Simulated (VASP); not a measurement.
C, 2 atoms in the cell. The cell holds a slab with vacuum, 2 atoms: a = 2.467 Å, b = 2.467 Å, c = 28.000 Å, α = 90.00°, β = 90.00°, γ = 120.00°. 

```yaml
Program: VASP 6.6.1
Task: single point
Functional: PBE
Potentials_or_basis: VASP PAW PBE potentials, release 64 (C)
Cutoff: 520 eV
k_mesh: 9 × 9 × 1
Occupations: gaussian, width 0.1 eV
Spin: no spin polarisation
Dipole_correction: yes
Further_INCAR_settings: ALGO = Normal; EDIFF = 1e-06; NBANDS = 11; NELMDL = -8
```

Potentials or basis: VASP PAW PBE potentials, release 64 (C).

Command:

```console
$ cat potpaw_PBE.64/C/POTCAR > POTCAR
$ mpirun -np 1 vasp_std > vasp.out
```

Hardware: 1 thread of Intel Xeon 8481C, with other jobs on the host.

Task: How long does it take, and how much memory?

Result: It took 25 s on 1 thread of Intel Xeon 8481C, with other jobs on the host, peak memory 0.23 GiB. Counts: scf iterations 23, k points 12.
